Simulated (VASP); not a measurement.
# Zn (R-3m) in VASP: a series of runs

Zn is run at these levels: LDA; tasks: single point.

Everything below comes from runs of VASP 6.6.1. Logs are shortened: lines on timing, memory, paths and dates and some standing lists are left out, and cuts for length are marked.

## (1) The cell of the first run

Symmetry: R-3m, No. 166, trigonal system. The conventional cell has a = 5.239 Å, b = 5.239 Å, c = 1.769 Å, α = 90.00°, β = 90.00°, γ = 120.00°. Zn (site symmetry -3m) has 2 Zn at 1.77 Å within 2.4 Å.

## (2) Single point, LDA (14.02 Å³/atom)

The input, INCAR:

```
SYSTEM = Zn
PREC     = Accurate       ! precision mode
ENCUT    = 520            ! plane-wave cutoff, eV
EDIFF    = 1E-6           ! SCF threshold, eV
ISMEAR   = 0              ! smearing method
SIGMA    = 0.15           ! smearing width, eV
LREAL    = .FALSE.        ! projectors in reciprocal space
LASPH    = .TRUE.         ! aspherical terms in the spheres
NELM     = 100            ! most SCF steps
ALGO     = Fast           ! electronic algorithm
ISIF     = 2              ! what is computed and relaxed
LWAVE    = .FALSE.        ! write WAVECAR
LCHARG   = .TRUE.         ! write CHGCAR
GGA      = CA             ! functional
LELF     = .TRUE.         ! ELF
LVHAR    = .TRUE.       
NBANDS   = 12             ! bands
```

The input, KPOINTS:

```
regular mesh
0
G
  22 22 22
  0 0 0
```

The input, POSCAR:

```
Zn
1.0
   -2.1290809005      1.5752790830      1.5752790830
    1.5752790830     -2.1290809005      1.5752790830
    1.5752790830      1.5752790830     -2.1290809005
Zn
1
Direct
    0.0000000000      0.0000000000      0.0000000000
```

Potentials or basis: VASP PAW LDA potentials, release 64 (Zn).

The run is started by

```sh
$ cat potpaw_LDA.64/Zn/POTCAR > POTCAR
$ mpirun -np 1 vasp_std > vasp.out
```

OUTCAR:

```text
SYSTEM = Zn
   PREC = Accurate
   ENCUT = 520
   EDIFF = 1E-6
   ISMEAR = 0
   LREAL = .FALSE.
   LASPH = .TRUE.
   NELM = 100
   ISIF = 2
   GGA = CA

 ion  position               nearest neighbor table
   1  0.000  0.000  0.000-

  LATTYP: Found a trigonal (rhomboedric) cell.
 ALAT       =     3.0815570512
 COS(alpha) =    -0.4450602107

  Lattice vectors:

 A1 = (  -2.1290809005,   1.5752790830,   1.5752790830)
 A2 = (   1.5752790830,  -2.1290809005,   1.5752790830)
 A3 = (   1.5752790830,   1.5752790830,  -2.1290809005)

Analysis of symmetry for initial positions (statically):
=====================================================================
 Subroutine PRICEL returns:
 Original cell was already a primitive cell.

 Routine SETGRP: Setting up the symmetry group for a
 trigonal (rhombohedral) supercell.

 Subroutine GETGRP returns: Found 12 space group operations
 (whereof 12 operations were pure point group operations)
 out of a pool of 12 trial point group operations.

The static configuration has the point symmetry D_3d.

Analysis of symmetry for dynamics (positions and initial velocities):
=====================================================================
 Subroutine PRICEL returns:
 Original cell was already a primitive cell.

 Routine SETGRP: Setting up the symmetry group for a
 trigonal (rhombohedral) supercell.

 Subroutine GETGRP returns: Found 12 space group operations
 (whereof 12 operations were pure point group operations)
 out of a pool of 12 trial point group operations.

The dynamic configuration has the point symmetry D_3d.

 Subroutine INISYM returns: Found 12 space group operations
 (whereof 12 operations are pure point group operations),
 and found     1 'primitive' translations

----------------------------------------------------------------------------------------

                                     Primitive cell

  volume of cell :      14.0170

  direct lattice vectors                    reciprocal lattice vectors
    -2.129080900  1.575279083  1.575279083     0.146356659  0.416308825  0.416308825
     1.575279083 -2.129080900  1.575279083     0.416308825  0.146356659  0.416308825
     1.575279083  1.575279083 -2.129080900     0.416308825  0.416308825  0.146356659

  length of vectors
     3.081557051  3.081557051  3.081557051     0.606668235  0.606668235  0.606668235

  position of ions in fractional coordinates (direct lattice)
     0.000000000  0.000000000  0.000000000

  ion indices of the primitive-cell ions
   primitive index   ion index
                 1           1

----------------------------------------------------------------------------------------

 KPOINTS: regular mesh

Automatic generation of k-mesh.
 Grid dimensions read from file:
 generate k-points for:   22   22   22

 Generating k-lattice:

  Cartesian coordinates                     Fractional coordinates (reciprocal lattice)
     0.006652575  0.018923128  0.018923128     0.045454545  0.000000000  0.000000000
     0.018923128  0.006652575  0.018923128     0.000000000  0.045454545  0.000000000
     0.018923128  0.018923128  0.006652575     0.000000000  0.000000000  0.045454545

  Length of vectors
     0.027575829  0.027575829  0.027575829

  Shift w.r.t. Gamma in fractional coordinates (k-lattice)
     0.000000000  0.000000000  0.000000000

 Subroutine IBZKPT returns following result:
 ===========================================

 Found   1024 irreducible k-points:

 Following reciprocal coordinates:
            Coordinates               Weight
  0.000000  0.000000  0.000000      1.000000
  0.045455  0.000000  0.000000      6.000000
  0.090909  0.000000  0.000000      6.000000
  0.136364  0.000000  0.000000      6.000000
  0.181818  0.000000  0.000000      6.000000
  0.227273  0.000000  0.000000      6.000000
[... 16 lines left out ...]
  0.500000  0.045455  0.000000     12.000000
 -0.454545  0.045455 -0.000000     12.000000
 [... further k-points ...]
   k-points           NKPTS =   1024   k-points in BZ     NKDIM =   1024   number of bands    NBANDS=     12
   number of dos      NEDOS =    301   number of ions     NIONS =      1
   total plane-waves  NPLWV =  13824
   dimension x,y,z NGX =    24 NGY =   24 NGZ =   24
   dimension x,y,z NGXF=    48 NGYF=   48 NGZF=   48
   ions per type =               1
   NGX,Y,Z   is equivalent  to a cutoff of  12.95, 12.95, 12.95 a.u.
   NGXF,Y,Z  is equivalent  to a cutoff of  25.90, 25.90, 25.90 a.u.
 SYSTEM =  Zn
   PREC   = accura    normal or accurate (medium, high low for compatibility)
   ISTART =      0    job   : 0-new  1-cont  2-samecut
   ICHARG =      2    charge: 1-file 2-atom 10-const
   ISPIN  =      1    spin polarized calculation?
   LNONCOLLINEAR =      F non collinear calculations
   LSORBIT =      F    spin-orbit coupling
   LASPH  =      T    aspherical Exc in radial PAW
   ENCUT  =  520.0 eV  38.22 Ry    6.18 a.u.   5.73  5.73  5.73*2*pi/ulx,y,z
   NELM   =    100;   NELMIN=  2; NELMDL= -5     # of ELM steps
   EDIFF  = 0.1E-05   stopping-criterion for ELM
   LREAL  =      F    real-space projection
   EDIFFG = 0.1E-04   stopping-criterion for IOM
   NSW    =      0    number of steps for IOM
   IBRION =     -1    ionic relax: 0-MD 1-quasi-New 2-CG
   NFREE  =      0    steps in history (QN), initial steepest desc. (CG)
   ISIF   =      2    stress and relaxation
   ISYM   =      2    0-nonsym 1-usesym 2-fastsym
   POTIM  = 0.5000    time-step for ionic-motion
   TEBEG  =    0.0;   TEEND  =   0.0 temperature during run
   PSTRESS=    0.0 pullay stress
   NELECT =      12.0000    total number of electrons
   NUPDOWN=      -1.0000    fix difference up-down
   EMIN   =  10.00;   EMAX   =-10.00  energy-range for DOS
   EFERMI =   0.00;   METHOD = LEGACY
   ISMEAR =     0;   SIGMA  =   0.15  broadening in eV -4-tet -1-fermi 0-gaus
   EFERMI_NEDOS =   21; number of points for ismear=-14 and -15
   IALGO  =     68    algorithm
   IMIX   =      4    mixing-type and parameters
     AMIX     =   0.40;   BMIX     =  1.00
     AMIX_MAG =   1.60;   BMIX_MAG =  1.00
  volume/ion in A,a.u.               =      14.02        94.59
  Fermi-wavevector in a.u.,A,eV,Ry     =   1.554474  2.937531 32.876988  2.416390
  Thomas-Fermi vector in A             =   2.658555
   LORBIT       =      0    0 simple, 1 ext, 2 COOP (PROOUT), +10 PAW based schemes
   GGA     = CA    functional components
   LHFCALC =     F    Hartree Fock is set to
   AEXX    =    0.0000 exact exchange contribution
   IVDW    =     0    specifies the selected vdW correction
   LEPSILON=     F    determine dielectric tensor
   LRPA    =     F    only Hartree local field effects (RPA)
 non-spin polarized calculation
 RMM-DIIS sequential band-by-band and
 Gauss-broadening in eV      SIGMA  =   0.15
  energy-cutoff  :      520.00
  volume of cell :       14.02
 maximum number of plane-waves:       389
   NGX = 11   NGY = 11   NGZ = 11

 number of electron      12.0000004 magnetization

 Free energy of the ion-electron system (eV)
  ---------------------------------------------------
  ext. energy  EPLUGINS =         0.00000000
  ---------------------------------------------------
  free energy    TOTEN  =         1.30173216 eV

  energy without entropy =        1.30478232  energy(sigma->0) =        1.30325724

 E-fermi :   3.3408     XC(G=0): -12.0668

 val. band max:        3.3373722966   @ k =   0.2727   0.2273   0.1818
 cond. band min:       3.3499517315   @ k =  -0.3636   0.5000   0.2273
 fundamental gap:      0.0125794348
 Fermi energy:         3.3408052638

 k-point     1 :       0.0000    0.0000    0.0000
  band No.  band energies     occupation
      1      -9.4825      2.00000
      2      -6.8524      2.00000
      3      -5.4632      2.00000
      4      -5.4632      2.00000
      5      -3.4485      2.00000
      6      -3.4485      2.00000
      7      11.9661      0.00000
      8      11.9661      0.00000
      9      17.4073      0.00000
     10      17.9520      0.00000
     11      17.9520      0.00000
     12      20.4230      0.00000

 k-point     2 :       0.0455    0.0000    0.0000
  band No.  band energies     occupation
      1      -9.3463      2.00000
      2      -6.7670      2.00000
      3      -5.4461      2.00000
      4      -5.4411      2.00000
      5      -3.5503      2.00000
      6      -3.5495      2.00000
      7      12.0076      0.00000
      8      12.0831      0.00000
      9      17.0462      0.00000
     10      18.1028      0.00000
     11      18.5890      0.00000
     12      20.5496      0.00000

 k-point     3 :       0.0909    0.0000    0.0000
  band No.  band energies     occupation
      1      -8.9463      2.00000
      2      -6.5108      2.00000
      3      -5.3961      2.00000
      4      -5.3764      2.00000
      5      -3.8367      2.00000
      6      -3.8358      2.00000
      7      12.1273      0.00000
      8      12.4064      0.00000
      9      16.7915      0.00000
     10      18.5222      0.00000
     11      19.6856      0.00000
     12      20.9510      0.00000
[... 286 lines left out ...]
 k-point    23 :       0.5000    0.0455    0.0000
  band No.  band energies     occupation
      1      -7.4743      2.00000
      2      -7.2923      2.00000
      3      -4.5517      2.00000
      4      -4.4226      2.00000
      5      -3.4688      2.00000
      6       4.3616      0.00000
      7      10.9345      0.00000
      8      14.9772      0.00000
      9      16.9281      0.00000
     10      22.0976      0.00000
     11      22.8647      0.00000
     12      26.7969      0.00000

 k-point    24 :      -0.4545    0.0455   -0.0000
  band No.  band energies     occupation
      1      -7.2929      2.00000
      2      -7.1033      2.00000
      3      -4.6133      2.00000
      4      -4.4809      2.00000
      5      -3.7741      2.00000
      6       2.5553      2.00000
      7      12.7627      0.00000
      8      14.6254      0.00000
      9      15.8903      0.00000
     10      23.3528      0.00000
     11      23.9154      0.00000
     12      25.2111      0.00000

 [... further k-points ...]
[... 5 lines left out ...]
  --------------------------------------------------------------------------------------
  -------------------------------------------------------------------------------------
  Total        7.9877108      7.9877108      7.9877108      8.3774745      8.3774745      8.3774745
  in kB      913.0148458    913.0148458    913.0148458    957.5657940    957.5657940    957.5657940
  external PRESSURE =     913.0148458 kB  Pullay stress =       0.0000000 kB

 VOLUME and BASIS-vectors are now :
 -----------------------------------------------------------------------------
  energy-cutoff  :      520.00
  volume of cell :       14.02
      direct lattice vectors                 reciprocal lattice vectors
    -2.129080900  1.575279083  1.575279083     0.146356659  0.416308825  0.416308825
     1.575279083 -2.129080900  1.575279083     0.416308825  0.146356659  0.416308825
     1.575279083  1.575279083 -2.129080900     0.416308825  0.416308825  0.146356659

 POSITION                                       TOTAL-FORCE (eV/Angst)
 -----------------------------------------------------------------------------------
      0.00000      0.00000      0.00000        -0.000000      0.000000     -0.000000
 -----------------------------------------------------------------------------------
    total drift:                               -0.000000     -0.000000      0.000000

  FREE ENERGIE OF THE ION-ELECTRON SYSTEM (eV)
  ---------------------------------------------------
  free  energy   TOTEN  =         1.3017321563 eV

  energy  without entropy=        1.3047823246  energy(sigma->0) =        1.30325724
```

It took 1.7 min on 1 thread of AMD EPYC 9R45 (Zen 5), shared host; peak memory 0.24 GiB.

Results:

```yaml
Free_energy: 1.3017 eV
Pressure: 91.3 GPa
Band_gap_on_the_k_mesh: zero (bands 6 and 7 overlap by 8.86 eV)
```

Caveat: the cell stands under pressure.

## (3) Single point, LDA (14.02 Å³/atom)

The input, INCAR:

```
SYSTEM = Zn
PREC = Accurate
ENCUT = 520
EDIFF = 1E-7
ISMEAR = 0
SIGMA = 0.15
LREAL = .FALSE.
LASPH = .TRUE.
NELM = 60
ALGO = Fast
ISIF = 2
LWAVE = .FALSE.
LCHARG = .FALSE.
GGA = CA
NBANDS = 12
```

KPOINTS is that of step 2.

The input, POSCAR:

```
Zn
1.0
   -1.3177516261      1.5257029365      1.5257029365
    1.5257029365     -1.3177516261      1.5257029365
    1.5257029365      1.5257029365     -1.3177516261
Zn
1
Direct
    0.0000000000      0.0000000000      0.0000000000
```

Potentials or basis: VASP PAW LDA potentials, release 64 (Zn).

The run is started by

```sh
$ cat potpaw_LDA.64/Zn/POTCAR > POTCAR
$ mpirun -np 1 vasp_std > vasp.out
```

Wall time 69 s (1 thread of AMD EPYC 9R45 (Zen 5), shared host); peak memory 0.23 GiB.

Results (log left out):

* Free energy: -1.7531 eV
* Pressure: 1.8 GPa
* Band gap on the k mesh: zero (bands 6 and 7 overlap by 6.09 eV)

Stress tensor (GPa, compression positive):
```
 1.82 -2.41 -2.41
-2.41  1.82 -2.41
-2.41 -2.41  1.82
```

Levels at points of the mesh, in eV from the Fermi level:
| k point | band 3 | band 4 | band 5 | band 6 | band 7 | band 8 | band 9 | band 10 |
| --- | --- | --- | --- | --- | --- | --- | --- | --- |
| (0.00, 0.00, 0.00) | -8.36 | -7.61 | -7.34 | -7.34 | 16.98 | 17.79 | 17.79 | 20.54 |
| (0.50, 0.00, 0.00) | -7.36 | -7.35 | -7.18 | -3.51 | -1.89 | 13.89 | 14.69 | 17.57 |
| (0.50, 0.50, 0.00) | -7.50 | -7.44 | -6.91 | -2.03 | 0.81 | 7.88 | 12.57 | 16.43 |
| (0.50, 0.50, 0.50) | -7.53 | -6.95 | -6.95 | 4.20 | 4.20 | 5.73 | 9.05 | 9.46 |

[end of part 1 of 2]
